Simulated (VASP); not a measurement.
# AlIn15P16 (a cell with a defect) in VASP: single point with PBE

Aim: the single point of AlIn15P16 (a cell with a defect) with PBE.

All numbers are computed with VASP 6.6.1; they aren't measurements. Logs are shortened: lines on timing, memory, paths and dates and some standing lists are left out, and cuts for length are marked.

### Step 1. The cell of the first run

The cell holds a defect, 32 atoms: a = 10.233 Å, b = 10.233 Å, c = 10.233 Å, α = 109.47°, β = 109.47°, γ = 109.47°.

### Step 2. Single point, PBE, collinear spin

INCAR

```
SYSTEM = AlIn15P16
PREC     = Accurate       ! precision mode
ENCUT    = 400            ! plane-wave cutoff, eV
EDIFF    = 1E-6           ! SCF threshold, eV
ISMEAR   = -1             ! smearing method
SIGMA    = 0.01           ! smearing width, eV
LREAL    = Auto         
LASPH    = .TRUE.         ! aspherical terms in the spheres
NELM     = 200            ! most SCF steps
ALGO     = Normal         ! electronic algorithm
ISIF     = 2              ! what is computed and relaxed
LWAVE    = .FALSE.        ! write WAVECAR
LCHARG   = .TRUE.         ! write CHGCAR
ISPIN    = 2              ! spin polarisation
MAGMOM   = 0 0 0 0 0 0 0 0 0 0 0 0 0 0 0 0 0.05 0.03 0.04 0.04 0.03 0.03 0.05 0.05 0.04 0.06 0.03 0.05 0.04 0.04 0.06 0.04 ! initial moments
LORBIT   = 11             ! projections on sites
NUPDOWN  = 1.0            ! fixed moment
GGA      = PE             ! functional
LELF     = .TRUE.         ! ELF
LVHAR    = .TRUE.       
NBANDS   = 165            ! bands
NELECT   = 277.0        
GGA_COMPAT= .FALSE.
```

KPOINTS

```
regular mesh
0
G
  1 1 1
  0 0 0
```

POSCAR

```
AlIn15P16
1.0
   -5.9082634705      5.9082634705     -5.9082634705
    5.9082634705      5.9082634705      5.9082634705
    5.9082634705     -5.9082634705     -5.9082634705
In Al P
15 1 16
Direct
    0.0015042902      0.0025173065      0.0046985750
    0.0011805421      0.2514020984      0.7465102208
    0.0016474770      0.4963950080      0.4985484140
    0.0021530581      0.7556604336      0.2520284067
    0.2464505649      0.0010631637      0.7435976747
    0.2492547811      0.4983907061      0.2523276894
    0.2491758569      0.7509390504      0.0001654344
    0.4988863966      0.0041522652      0.5011181333
    0.4949588703      0.2482815088      0.2510803376
    0.4947904116      0.4979828167     -0.0068218714
    0.4978542294      0.7454166141      0.7469391971
    0.7549023138      0.0035662749      0.2523650057
    0.7497633892      0.2491755420     -0.0010791769
    0.7445621767      0.4976249803      0.7491374858
    0.7470945144      0.7482023017      0.4968853046
    0.2506042959      0.2512073349      0.5010122905
    0.0009143349      0.0029453184      0.7532246321
    0.0156657994      0.2506835249      0.5000511765
    0.0012333880      0.5038960764      0.2509823119
   -0.0018119709      0.7495319303     -0.0016306360
    0.2508446392      0.0166068148      0.4997030201
    0.2506030065      0.2516772493      0.2664838153
    0.2495423569      0.5000743869      0.0017374166
    0.2518018779      0.7539271733      0.7507034824
    0.5031378045      0.0010674449      0.2516902057
    0.5009680358      0.2521925679      0.0033064669
    0.4846658681      0.4855565314      0.7345642472
    0.4996528102      0.7527561455      0.5003400891
    0.7486661385     -0.0014954845     -0.0011597305
    0.7515625547      0.2510451478      0.7498403918
    0.7534701397      0.5010958322      0.5023231070
    0.7488830336      0.7491092728      0.2475695019
```

Potentials or basis: VASP PAW PBE potentials, release 64 (In_d, Al, P).

Launch:

```console
$ cat potpaw_PBE.64/In_d/POTCAR potpaw_PBE.64/Al/POTCAR potpaw_PBE.64/P/POTCAR > POTCAR
$ mpirun -np 1 vasp_gam > vasp.out
```

OUTCAR:

```text
SYSTEM = AlIn15P16
   PREC = Accurate
   ENCUT = 400
   EDIFF = 1E-6
   ISMEAR = -1
   LREAL = Auto
   LASPH = .TRUE.
   NELM = 200
   ISIF = 2
   ISPIN = 2
   LORBIT = 11
   NUPDOWN = 1.0
   GGA = PE
   NELECT = 277.0

 ion  position               nearest neighbor table
   1  0.002  0.003  0.005-  29 2.55  20 2.56  17 2.57  22 2.60
   2  0.001  0.251  0.747-  30 2.56  17 2.57  23 2.57  18 2.57
   3  0.002  0.496  0.499-  19 2.56  31 2.57  18 2.57  24 2.59
   4  0.002  0.756  0.252-  32 2.55  20 2.56  19 2.57  21 2.59
   5  0.246  0.001  0.744-  17 2.55  21 2.57  24 2.57  26 2.61
   6  0.249  0.498  0.252-  19 2.55  28 2.57  23 2.57  22 2.58
[... 24 lines left out ...]
  31  0.753  0.501  0.502-   3 2.57  14 2.57  15 2.57   9 2.60
  32  0.749  0.749  0.248-   4 2.55  15 2.56  12 2.57  10 2.59

  LATTYP: Found a body centered cubic cell.
 ALAT       =    11.8165269410

  Lattice vectors:

 A1 = (  -5.9082634705,   5.9082634705,  -5.9082634705)
 A2 = (   5.9082634705,   5.9082634705,   5.9082634705)
 A3 = (   5.9082634705,  -5.9082634705,  -5.9082634705)

Analysis of symmetry for initial positions (statically):
=====================================================================
 Subroutine PRICEL returns:
 Original cell was already a primitive cell.

 Routine SETGRP: Setting up the symmetry group for a
 body centered cubic supercell.

 Subroutine GETGRP returns: Found  1 space group operations
 (whereof  1 operations were pure point group operations)
 out of a pool of 48 trial point group operations.

The static configuration has the point symmetry C_1 .

Analysis of symmetry for dynamics (positions and initial velocities):
=====================================================================
 Subroutine PRICEL returns:
 Original cell was already a primitive cell.

 Routine SETGRP: Setting up the symmetry group for a
 body centered cubic supercell.

 Subroutine GETGRP returns: Found  1 space group operations
 (whereof  1 operations were pure point group operations)
 out of a pool of 48 trial point group operations.

The dynamic configuration has the point symmetry C_1 .

Analysis of structural, dynamic, and magnetic symmetry:
=====================================================================
 Subroutine PRICEL returns:
 Original cell was already a primitive cell.

 Routine SETGRP: Setting up the symmetry group for a
 body centered cubic supercell.

 Subroutine GETGRP returns: Found  1 space group operations
 (whereof  1 operations were pure point group operations)
 out of a pool of 48 trial point group operations.

The overall configuration has the point symmetry C_1 .

 Subroutine INISYM returns: Found  1 space group operations
 (whereof  1 operations are pure point group operations),
 and found     1 'primitive' translations

----------------------------------------------------------------------------------------

                                     Primitive cell

  volume of cell :     824.9727

  direct lattice vectors                    reciprocal lattice vectors
    -5.908263470  5.908263470 -5.908263470     0.000000000  0.084627235 -0.084627235
     5.908263470  5.908263470  5.908263470     0.084627235  0.084627235  0.000000000
     5.908263470 -5.908263470 -5.908263470     0.084627235  0.000000000 -0.084627235

  length of vectors
    10.233412515 10.233412515 10.233412515     0.119680983  0.119680983  0.119680983

  position of ions in fractional coordinates (direct lattice)
     0.001504290  0.002517307  0.004698575
     0.001180542  0.251402098  0.746510221
     0.001647477  0.496395008  0.498548414
     0.002153058  0.755660434  0.252028407
     0.246450565  0.001063164  0.743597675
     0.249254781  0.498390706  0.252327689
[... 24 lines left out ...]
     0.753470140  0.501095832  0.502323107
     0.748883034  0.749109273  0.247569502

  ion indices of the primitive-cell ions
   primitive index   ion index
                 1           1
                 2           2
                 3           3
                 4           4
                 5           5
                 6           6
[... 24 lines left out ...]
                31          31
                32          32

----------------------------------------------------------------------------------------

 KPOINTS: regular mesh

Automatic generation of k-mesh.
 Grid dimensions read from file:
 generate k-points for:    1    1    1

 Generating k-lattice:

  Cartesian coordinates                     Fractional coordinates (reciprocal lattice)
     0.000000000  0.084627235 -0.084627235     1.000000000  0.000000000  0.000000000
     0.084627235  0.084627235  0.000000000     0.000000000  1.000000000  0.000000000
     0.084627235  0.000000000 -0.084627235     0.000000000  0.000000000  1.000000000

  Length of vectors
     0.119680983  0.119680983  0.119680983

  Shift w.r.t. Gamma in fractional coordinates (k-lattice)
     0.000000000  0.000000000  0.000000000

 Subroutine IBZKPT returns following result:
 ===========================================

 Found      1 irreducible k-points:

 Following reciprocal coordinates:
            Coordinates               Weight
  0.000000  0.000000  0.000000      1.000000
   k-points           NKPTS =      1   k-points in BZ     NKDIM =      1   number of bands    NBANDS=    165
   number of dos      NEDOS =    301   number of ions     NIONS =     32
   total plane-waves  NPLWV = 343000
   dimension x,y,z NGX =    70 NGY =   70 NGZ =   70
   dimension x,y,z NGXF=   140 NGYF=  140 NGZF=  140
   ions per type =              15   1  16
   NGX,Y,Z   is equivalent  to a cutoff of  11.37, 11.37, 11.37 a.u.
   NGXF,Y,Z  is equivalent  to a cutoff of  22.74, 22.74, 22.74 a.u.
 SYSTEM =  AlIn15P16
   PREC   = accura    normal or accurate (medium, high low for compatibility)
   ISTART =      0    job   : 0-new  1-cont  2-samecut
   ICHARG =      2    charge: 1-file 2-atom 10-const
   ISPIN  =      2    spin polarized calculation?
   LNONCOLLINEAR =      F non collinear calculations
   LSORBIT =      F    spin-orbit coupling
   LASPH  =      T    aspherical Exc in radial PAW
   ENCUT  =  400.0 eV  29.40 Ry    5.42 a.u.  16.69 16.69 16.69*2*pi/ulx,y,z
   NELM   =    200;   NELMIN=  2; NELMDL= -5     # of ELM steps
   EDIFF  = 0.1E-05   stopping-criterion for ELM
   LREAL  =      T    real-space projection
   EDIFFG = 0.1E-04   stopping-criterion for IOM
   NSW    =      0    number of steps for IOM
   IBRION =     -1    ionic relax: 0-MD 1-quasi-New 2-CG
   NFREE  =      0    steps in history (QN), initial steepest desc. (CG)
   ISIF   =      2    stress and relaxation
   ISYM   =      2    0-nonsym 1-usesym 2-fastsym
   POTIM  = 0.5000    time-step for ionic-motion
   TEBEG  =    0.0;   TEEND  =   0.0 temperature during run
   PSTRESS=    0.0 pullay stress
   NELECT =     277.0000    total number of electrons
   NUPDOWN=       1.0000    fix difference up-down
   EMIN   =  10.00;   EMAX   =-10.00  energy-range for DOS
   EFERMI =   0.00;   METHOD = LEGACY
   ISMEAR =    -1;   SIGMA  =   0.01  broadening in eV -4-tet -1-fermi 0-gaus
   EFERMI_NEDOS =   21; number of points for ismear=-14 and -15
   IALGO  =     38    algorithm
   IMIX   =      4    mixing-type and parameters
     AMIX     =   0.40;   BMIX     =  1.00
     AMIX_MAG =   1.60;   BMIX_MAG =  1.00
  volume/ion in A,a.u.               =      25.78       173.97
  Fermi-wavevector in a.u.,A,eV,Ry     =   1.137858  2.150241 17.615760  1.294722
  Thomas-Fermi vector in A             =   2.274563
   LORBIT       =     11    0 simple, 1 ext, 2 COOP (PROOUT), +10 PAW based schemes
   GGA     = PE    functional components
   LHFCALC =     F    Hartree Fock is set to
   AEXX    =    0.0000 exact exchange contribution
   IVDW    =     0    specifies the selected vdW correction
   LEPSILON=     F    determine dielectric tensor
   LRPA    =     F    only Hartree local field effects (RPA)
 spin polarized calculation
  energy-cutoff  :      400.00
  volume of cell :      824.97
 maximum number of plane-waves:      7458
 NGX is ok and might be reduce to    70
   NGX = 33   NGY = 33   NGZ = 33

 number of electron     277.0000003 magnetization       1.0000043

 Free energy of the ion-electron system (eV)
  ---------------------------------------------------
  ext. energy  EPLUGINS =         0.00000000
  ---------------------------------------------------
  free energy    TOTEN  =      -138.32973087 eV

  energy without entropy =     -138.32436990  energy(sigma->0) =     -138.32705039

 E-fermi :   4.8460     XC(G=0):  -9.0741

 val. band max:        4.8164156911   @ k =   0.0000   0.0000   0.0000
 cond. band min:       4.8722149447   @ k =   0.0000   0.0000   0.0000
 fundamental gap:      0.0557992536
 Fermi energy:         5.0614177153

 spin component 1

 k-point     1 :       0.0000    0.0000    0.0000
  band No.  band energies     occupation
      1      -9.5008      1.00000
      2      -9.4974      1.00000
      3      -9.4966      1.00000
      4      -9.4495      1.00000
      5      -9.4464      1.00000
      6      -9.4435      1.00000
[... 142 lines left out ...]
    149       7.6596      0.00000
    150       7.7094      0.00000
 Fermi energy:         4.8459967170

 spin component 2

 k-point     1 :       0.0000    0.0000    0.0000
  band No.  band energies     occupation
      1      -9.4948      1.00000
      2      -9.4913      1.00000
      3      -9.4909      1.00000
      4      -9.4437      1.00000
      5      -9.4401      1.00000
      6      -9.4386      1.00000
[... 142 lines left out ...]
    149       7.6821      0.00000
    150       7.7335      0.00000
 [bands above 150 left out]

------------------------ aborting loop because EDIFF is reached ----------------------------------------

  FORCE on cell =-STRESS in cart. coord.  units (eV):
  Direction    XX          YY          ZZ          XY          YZ          ZX
  --------------------------------------------------------------------------------------
  -------------------------------------------------------------------------------------
  Total       -6.8321735     -6.7503092     -6.3866290     -2.0110974      1.2366613      1.6363675
  in kB      -13.2687471    -13.1097586    -12.4034563     -3.9057473      2.4017168      3.1779852
  external PRESSURE =     -12.9273206 kB  Pullay stress =       0.0000000 kB

 VOLUME and BASIS-vectors are now :
 -----------------------------------------------------------------------------
  energy-cutoff  :      400.00
  volume of cell :      824.97
      direct lattice vectors                 reciprocal lattice vectors
    -5.908263470  5.908263470 -5.908263470     0.000000000  0.084627235 -0.084627235
     5.908263470  5.908263470  5.908263470     0.084627235  0.084627235  0.000000000
     5.908263470 -5.908263470 -5.908263470     0.084627235  0.000000000 -0.084627235

 POSITION                                       TOTAL-FORCE (eV/Angst)
 -----------------------------------------------------------------------------------
      0.03375     -0.00400     -0.02178        -0.019663      0.033977      0.027566
      5.88895     -2.91825     -2.93220        -0.078322     -0.064060     -0.033714
      5.86865     -0.00299     -0.02246         0.073915      0.062216      0.009231
      5.94097      2.98831      2.96287        -0.050928     -0.018459      0.048379
      2.94356     -2.93099     -5.84318         0.115271      0.051091     -0.138699
      2.96278      2.92647     -0.01886        -0.051006     -0.042258      0.019166
[... 24 lines left out ...]
      1.47676      4.44445     -4.45895        -0.020594     -0.062594      0.042067
      1.46404      7.38783     -1.46137         0.046169     -0.000272      0.033587
 -----------------------------------------------------------------------------------
    total drift:                               -0.001992      0.000292     -0.000922

  FREE ENERGIE OF THE ION-ELECTRON SYSTEM (eV)
  ---------------------------------------------------
  free  energy   TOTEN  =      -138.3297308735 eV

  energy  without entropy=     -138.3243699002  energy(sigma->0) =     -138.32705039

 total charge

# of ion       s       p       d       tot
------------------------------------------
    1        0.811   0.726   9.895  11.432
    2        0.811   0.727   9.895  11.434
    3        0.812   0.722   9.894  11.428
    4        0.811   0.727   9.895  11.434
    5        0.812   0.719   9.894  11.424
    6        0.811   0.727   9.895  11.433
[... 24 lines left out ...]
   31        1.016   1.485   0.000   2.501
   32        1.015   1.491   0.000   2.506
--------------------------------------------------
tot         28.768  35.156 148.426 212.350

 magnetization (x)

# of ion       s       p       d       tot
------------------------------------------
    1       -0.002   0.001   0.004   0.003
    2       -0.002   0.002   0.004   0.004
    3       -0.002   0.002   0.004   0.004
    4       -0.002   0.001   0.003   0.003
    5       -0.002   0.002   0.004   0.004
    6       -0.002   0.002   0.004   0.004
[... 24 lines left out ...]
   31        0.001   0.038   0.000   0.039
   32        0.001   0.029   0.000   0.030
--------------------------------------------------
tot         -0.011   0.502   0.058   0.549
```

It took 7.7 min on 1 thread of Oxide Virtual Turin-like, shared host; peak memory 0.9 GiB.

Results:

| Property | Result |
| --- | --- |
| Free energy | -138.3297 eV |
| Largest force | 0.187 eV/Å |
| Net moment | 1.00 μB per cell |
| Site moments | In +0.00, +0.01 (each value once); Al -0.00; P +0.04, +0.03, +0.02 (each value once) μB |
| Valence electrons inside the program's atomic spheres | In 11.43, 11.42, 11.44 (each value once); Al 0.74; P 2.50, 2.52, 2.51 (each value once) |

Forces in eV/Å, atoms in the order of the input:
```
In  -0.020  0.034  0.028
In  -0.078 -0.064 -0.034
In   0.074  0.062  0.009
In  -0.051 -0.018  0.048
In   0.115  0.051 -0.139
In  -0.051 -0.042  0.019
In  -0.089  0.001  0.019
In  -0.081 -0.093  0.103
In   0.022  0.102 -0.070
In  -0.065 -0.039 -0.119
In   0.015 -0.046  0.073
In  -0.088 -0.079  0.008
In   0.078 -0.046  0.024
In  -0.080  0.061  0.116
In   0.037  0.061 -0.103
Al  -0.086 -0.041  0.104
P   -0.051 -0.066  0.079
P    0.034  0.048 -0.067
P   -0.007 -0.028  0.001
P    0.054 -0.001 -0.067
P    0.022  0.041 -0.031
P    0.033 -0.011 -0.005
P    0.116  0.045  0.004
P   -0.009 -0.038  0.014
P    0.036  0.026  0.012
P   -0.059 -0.033  0.085
P    0.039  0.016 -0.030
P    0.040  0.060 -0.026
P    0.026  0.040 -0.016
P    0.050  0.061 -0.116
P   -0.021 -0.063  0.042
P    0.046  0.000  0.034
```

Caveat: the k points lie up to 0.75 Å⁻¹ apart; the cell carries a net charge on a neutralising background, which shifts energy and pressure; the cell is charged against a uniform background, so pressure and absolute levels hang on convention; spin-orbit coupling is left out, which moves the levels of the heavy elements; the total moment is fixed, so each spin has its own Fermi level and the state may be an excited one.
